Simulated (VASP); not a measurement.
# Si16B (a cell with a defect) in VASP: single point with PBE

Aim: the single point of Si16B (a cell with a defect) with PBE.

All numbers are computed with VASP 6.6.1; they aren't measurements. Logs are shortened: lines on timing, memory, paths and dates and some standing lists are left out, and cuts for length are marked.

## 1. The cell of the first run

The cell holds a defect, 17 atoms: a = 7.679 Å, b = 7.679 Å, c = 7.679 Å, α = 60.00°, β = 60.00°, γ = 60.00°.

## 2. Single point, PBE, collinear spin, zero start

The input, INCAR:

```
SYSTEM = Si16B
  PREC = Accurate
  ENCUT = 520
  EDIFF = 1E-7
  ISMEAR = -1
  SIGMA = 0.05
  LREAL = Auto
  LASPH = .True.
  NELM = 150
  ALGO = Normal
  ISIF = 2
  LWAVE = .False.
  LCHARG = .False.
  ISPIN = 2
  MAGMOM = 0 0 0 0 0 0 0 0 0 0 0 0 0 0 0 0 0
  LORBIT = 11
  GGA = PE
  NBANDS = 52
```

The input, KPOINTS:

```
regular mesh
0
Gamma
  2 2 2
  0 0 0
```

The input, POSCAR:

```
Si16B
1.0
    0.0000000000      5.4300000000      5.4300000000
    5.4300000000      0.0000000000      5.4300000000
    5.4300000000      5.4300000000      0.0000000000
Si B
16 1
Direct
   -0.0041896869     -0.0699723757     -0.0060128913
    0.1600092081      0.2459944751      0.0438029466
    0.0042081031      0.0495856354      0.3959023941
    0.1709116022      0.0570994475      0.5836924494
   -0.0253959484      0.6290423573     -0.0137569061
    0.1337476980      0.5984254144      0.2619244936
   -0.0811325967      0.4339318600      0.6283333333
    0.1288581952      0.6382320442      0.5431860037
    0.5280386740      0.0255340700     -0.0043738490
    0.6456169429      0.0957274401      0.1635911602
    0.5066206262     -0.0327900552      0.5312799263
    0.6318232044      0.1245672192      0.6112891344
    0.4685267035      0.4810681400      0.0642725599
    0.5807274401      0.6950184162      0.0805432781
    0.5088858195      0.5071546961      0.4496593002
    0.5349631676      0.6075966851      0.6859208103
    1.0618876611      0.2024401473      0.8643186004
```

Potentials or basis: VASP PAW PBE potentials, release 64 (Si, B).

Launch:

```bash
cat potpaw_PBE.64/Si/POTCAR potpaw_PBE.64/B/POTCAR > POTCAR
mpirun -np 1 vasp_std > vasp.out
```

OUTCAR:

```text
SYSTEM = Si16B
   PREC = Accurate
   ENCUT = 520
   EDIFF = 1E-7
   ISMEAR = -1
   LREAL = Auto
   LASPH = .True.
   NELM = 150
   ISIF = 2
   ISPIN = 2
   LORBIT = 11
   GGA = PE

 ion  position               nearest neighbor table
   1  0.996  0.930  0.994-  17 2.02  10 2.30   5 2.43   6 2.47   4 2.59
   2  0.160  0.246  0.044-  17 2.08   3 2.35   9 2.41   5 2.45
   3  0.004  0.050  0.396-   2 2.35   4 2.39  12 2.41   8 2.58
   4  0.171  0.057  0.584-  11 2.18   3 2.39  17 2.50   1 2.59   7 2.64
   5  0.975  0.629  0.986-   1 2.43   2 2.45  14 2.56   6 2.80   8 2.97
   6  0.134  0.598  0.262-  13 2.21   8 2.31   1 2.47   7 2.47   5 2.80
   7  0.919  0.434  0.628-  17 2.11   8 2.44  16 2.45   6 2.47   4 2.64
   8  0.129  0.638  0.543-   6 2.31  15 2.39   7 2.44   3 2.58   5 2.97
   9  0.528  0.026  0.996-  14 2.15  10 2.26   2 2.41  12 2.44
  10  0.646  0.096  0.164-   9 2.26   1 2.30  11 2.31  13 2.44
  11  0.507  0.967  0.531-   4 2.18  12 2.29  10 2.31  16 2.34
  12  0.632  0.125  0.611-  11 2.29  15 2.41   3 2.41   9 2.44
  13  0.469  0.481  0.064-   6 2.21  14 2.28  16 2.42  10 2.44
  14  0.581  0.695  0.081-   9 2.15  13 2.28  15 2.36   5 2.56
  15  0.509  0.507  0.450-  14 2.36   8 2.39  12 2.41  16 2.42
  16  0.535  0.608  0.686-  11 2.34  13 2.42  15 2.42   7 2.45
  17  0.062  0.202  0.864-   1 2.02   2 2.08   7 2.11   4 2.50

  LATTYP: Found a face centered cubic cell.
 ALAT       =    10.8600000000

  Lattice vectors:

 A1 = (   0.0000000000,   5.4300000000,   5.4300000000)
 A2 = (   5.4300000000,   0.0000000000,   5.4300000000)
 A3 = (   5.4300000000,   5.4300000000,   0.0000000000)

Analysis of symmetry for initial positions (statically):
=====================================================================
 Subroutine PRICEL returns:
 Original cell was already a primitive cell.

 Routine SETGRP: Setting up the symmetry group for a
 face centered cubic supercell.

 Subroutine GETGRP returns: Found  1 space group operations
 (whereof  1 operations were pure point group operations)
 out of a pool of 48 trial point group operations.

The static configuration has the point symmetry C_1 .

Analysis of symmetry for dynamics (positions and initial velocities):
=====================================================================
 Subroutine PRICEL returns:
 Original cell was already a primitive cell.

 Routine SETGRP: Setting up the symmetry group for a
 face centered cubic supercell.

 Subroutine GETGRP returns: Found  1 space group operations
 (whereof  1 operations were pure point group operations)
 out of a pool of 48 trial point group operations.

The dynamic configuration has the point symmetry C_1 .

Analysis of structural, dynamic, and magnetic symmetry:
=====================================================================
 Subroutine PRICEL returns:
 Original cell was already a primitive cell.

 Routine SETGRP: Setting up the symmetry group for a
 face centered cubic supercell.

 Subroutine GETGRP returns: Found  1 space group operations
 (whereof  1 operations were pure point group operations)
 out of a pool of 48 trial point group operations.

The overall configuration has the point symmetry C_1 .

 Subroutine INISYM returns: Found  1 space group operations
 (whereof  1 operations are pure point group operations),
 and found     1 'primitive' translations

----------------------------------------------------------------------------------------

                                     Primitive cell

  volume of cell :     320.2060

  direct lattice vectors                    reciprocal lattice vectors
     0.000000000  5.430000000  5.430000000    -0.092081031  0.092081031  0.092081031
     5.430000000  0.000000000  5.430000000     0.092081031 -0.092081031  0.092081031
     5.430000000  5.430000000  0.000000000     0.092081031  0.092081031 -0.092081031

  length of vectors
     7.679179644  7.679179644  7.679179644     0.159489025  0.159489025  0.159489025

  position of ions in fractional coordinates (direct lattice)
     0.995810313  0.930027624  0.993987109
     0.160009208  0.245994475  0.043802947
     0.004208103  0.049585635  0.395902394
     0.170911602  0.057099448  0.583692449
[... 74 lines left out ...]
   dimension x,y,z NGXF=   120 NGYF=  120 NGZF=  120
   ions per type =              16   1
   NGX,Y,Z   is equivalent  to a cutoff of  12.99, 12.99, 12.99 a.u.
   NGXF,Y,Z  is equivalent  to a cutoff of  25.98, 25.98, 25.98 a.u.
 SYSTEM =  Si16B
   PREC   = accura    normal or accurate (medium, high low for compatibility)
   ISTART =      0    job   : 0-new  1-cont  2-samecut
   ICHARG =      2    charge: 1-file 2-atom 10-const
   ISPIN  =      2    spin polarized calculation?
   LNONCOLLINEAR =      F non collinear calculations
   LSORBIT =      F    spin-orbit coupling
   LASPH  =      T    aspherical Exc in radial PAW
   ENCUT  =  520.0 eV  38.22 Ry    6.18 a.u.  14.28 14.28 14.28*2*pi/ulx,y,z
   NELM   =    150;   NELMIN=  2; NELMDL= -5     # of ELM steps
   EDIFF  = 0.1E-06   stopping-criterion for ELM
   LREAL  =      T    real-space projection
   EDIFFG = 0.1E-05   stopping-criterion for IOM
   NSW    =      0    number of steps for IOM
   IBRION =     -1    ionic relax: 0-MD 1-quasi-New 2-CG
   NFREE  =      0    steps in history (QN), initial steepest desc. (CG)
   ISIF   =      2    stress and relaxation
   ISYM   =      2    0-nonsym 1-usesym 2-fastsym
   POTIM  = 0.5000    time-step for ionic-motion
   TEBEG  =    0.0;   TEEND  =   0.0 temperature during run
   PSTRESS=    0.0 pullay stress
   NELECT =      67.0000    total number of electrons
   NUPDOWN=      -1.0000    fix difference up-down
   EMIN   =  10.00;   EMAX   =-10.00  energy-range for DOS
   EFERMI =   0.00;   METHOD = LEGACY
   ISMEAR =    -1;   SIGMA  =   0.05  broadening in eV -4-tet -1-fermi 0-gaus
   EFERMI_NEDOS =   21; number of points for ismear=-14 and -15
   IALGO  =     38    algorithm
   IMIX   =      4    mixing-type and parameters
     AMIX     =   0.40;   BMIX     =  1.00
     AMIX_MAG =   1.60;   BMIX_MAG =  1.00
  volume/ion in A,a.u.               =      18.84       127.11
  Fermi-wavevector in a.u.,A,eV,Ry     =   0.971904  1.836632 12.852022  0.944597
  Thomas-Fermi vector in A             =   2.102159
   LORBIT       =     11    0 simple, 1 ext, 2 COOP (PROOUT), +10 PAW based schemes
   GGA     = PE    functional components
   LHFCALC =     F    Hartree Fock is set to
   AEXX    =    0.0000 exact exchange contribution
   IVDW    =     0    specifies the selected vdW correction
   LEPSILON=     F    determine dielectric tensor
   LRPA    =     F    only Hartree local field effects (RPA)
 spin polarized calculation
  energy-cutoff  :      520.00
  volume of cell :      320.21
 maximum number of plane-waves:      8646
 NGX is ok and might be reduce to    60

 number of electron      67.0000000 magnetization       0.0000003

 number of electron      67.0000000 magnetization      -0.0000007

 Free energy of the ion-electron system (eV)
  ---------------------------------------------------
  ext. energy  EPLUGINS =         0.00000000
  ---------------------------------------------------
  free energy    TOTEN  =       -85.51367062 eV

  energy without entropy =      -85.46523801  energy(sigma->0) =      -85.48945431

 E-fermi :   6.3146     XC(G=0):  -9.6678

 val. band max:        6.2912427048   @ k =   0.0000   0.5000   0.5000
 cond. band min:       6.3580907842   @ k =   0.5000   0.0000   0.5000
 fundamental gap:      0.0668480794
 Fermi energy:         6.3145921205

 spin component 1

 k-point     1 :       0.0000    0.0000    0.0000
  band No.  band energies     occupation
      1      -6.2499      1.00000
      2      -4.0708      1.00000
      3      -4.0386      1.00000
      4      -3.7209      1.00000
      5      -3.4577      1.00000
      6      -2.4996      1.00000
[... 373 lines left out ...]
     44       9.7850      0.00000
     45       9.9589      0.00000
 Fermi energy:         6.3145921205

 spin component 2

 k-point     1 :       0.0000    0.0000    0.0000
  band No.  band energies     occupation
      1      -6.2499      1.00000
      2      -4.0708      1.00000
      3      -4.0386      1.00000
      4      -3.7209      1.00000
      5      -3.4577      1.00000
      6      -2.4996      1.00000
[... 373 lines left out ...]
     44       9.7850      0.00000
     45       9.9589      0.00000
 [bands above 45 left out]

------------------------ aborting loop because EDIFF is reached ----------------------------------------

  FORCE on cell =-STRESS in cart. coord.  units (eV):
  Direction    XX          YY          ZZ          XY          YZ          ZX
  --------------------------------------------------------------------------------------
  -------------------------------------------------------------------------------------
  Total        3.5006271     -1.8417185      4.0849294     -2.2674627      5.5067117     -0.1987986
  in kB       17.5156777     -9.2151909     20.4392828    -11.3454378     27.5532883     -0.9947052
  external PRESSURE =       9.5799232 kB  Pullay stress =       0.0000000 kB

 VOLUME and BASIS-vectors are now :
 -----------------------------------------------------------------------------
  energy-cutoff  :      520.00
  volume of cell :      320.21
      direct lattice vectors                 reciprocal lattice vectors
     0.000000000  5.430000000  5.430000000    -0.092081031  0.092081031  0.092081031
     5.430000000  0.000000000  5.430000000     0.092081031 -0.092081031  0.092081031
     5.430000000  5.430000000  0.000000000     0.092081031  0.092081031 -0.092081031

 POSITION                                       TOTAL-FORCE (eV/Angst)
 -----------------------------------------------------------------------------------
     10.44740     10.80460     10.45730        -0.396794      0.850994      0.502819
      1.57360      1.10670      2.20460        -0.483602     -0.688374     -0.272119
      2.41900      2.17260      0.29210        -0.140807      0.993241     -1.010425
      3.47950      4.09750      1.23810         2.017319     -1.244330     -1.007894
      8.77100     10.64740      8.70780        -0.775978     -0.544423     -0.353836
      4.67170      2.14850      3.97570         0.315213     -1.831727     -0.891287
[... 9 lines left out ...]
      7.02380      6.62940      6.20410        -0.591780      0.415387      0.043591
      5.79250      5.02930      1.43530        -0.206010     -0.887984     -0.143543
 -----------------------------------------------------------------------------------
    total drift:                                0.005085      0.003936     -0.000411

  FREE ENERGIE OF THE ION-ELECTRON SYSTEM (eV)
  ---------------------------------------------------
  free  energy   TOTEN  =       -85.5136706221 eV

  energy  without entropy=      -85.4652380055  energy(sigma->0) =      -85.48945431

 total charge

# of ion       s       p       d       tot
------------------------------------------
    1        0.756   0.900   0.000   1.656
    2        0.767   0.876   0.000   1.643
    3        0.769   0.857   0.000   1.626
    4        0.789   0.845   0.000   1.634
    5        0.808   0.757   0.000   1.565
    6        0.774   0.907   0.000   1.682
[... 9 lines left out ...]
   16        0.765   0.875   0.000   1.640
   17        0.725   0.986   0.000   1.711
--------------------------------------------------
tot         13.016  15.241   0.000  28.258

 magnetization (x)

# of ion       s       p       d       tot
------------------------------------------
    1       -0.000  -0.000   0.000  -0.000
    2        0.000   0.000   0.000   0.000
    3        0.000   0.000   0.000   0.000
    4       -0.000   0.000   0.000   0.000
    5        0.000   0.000   0.000   0.000
    6       -0.000  -0.000   0.000  -0.000
[... 9 lines left out ...]
   16        0.000   0.000   0.000   0.000
   17        0.000  -0.000   0.000   0.000
--------------------------------------------------
tot          0.000   0.000   0.000   0.000
```

Wall time 8.5 min (1 thread of Intel Xeon Platinum 8488C (Sapphire Rapids), shared host); peak memory 0.71 GiB.

Results:

| Quantity | Value |
| --- | --- |
| Free energy | -85.5137 eV |
| Pressure | 1.0 GPa |
| Largest force | 3.079 eV/Å |
| Net moment | 0.00 μB per cell |
| Valence electrons inside the program's atomic spheres | Si 1.66, 1.64, 1.63, 1.56, 1.68, 1.62, 1.72, 1.70, 1.74, 1.65 (each value once); B 1.71 |

Forces in eV/Å, atoms in the order of the input:
```
Si  -0.397  0.851  0.503
Si  -0.484 -0.688 -0.272
Si  -0.141  0.993 -1.010
Si   2.017 -1.244 -1.008
Si  -0.776 -0.544 -0.354
Si   0.315 -1.832 -0.891
Si  -0.298  1.111  0.082
Si   1.757  0.408  0.663
Si   1.231 -2.497  1.241
Si   0.536 -0.062  0.596
Si  -0.800  0.785  0.451
Si   0.508  0.355  1.085
Si  -2.224 -0.087  0.362
Si  -1.440  2.658 -0.583
Si   0.992  0.266 -0.765
Si  -0.592  0.415  0.044
B   -0.206 -0.888 -0.144
```

Stress tensor (GPa, compression positive):
```
 1.75 -1.13 -0.10
-1.13 -0.92  2.76
-0.10  2.76  2.04
```

Caveat: the k points lie up to 0.50 Å⁻¹ apart; no moment was typed at the start, so none could form.
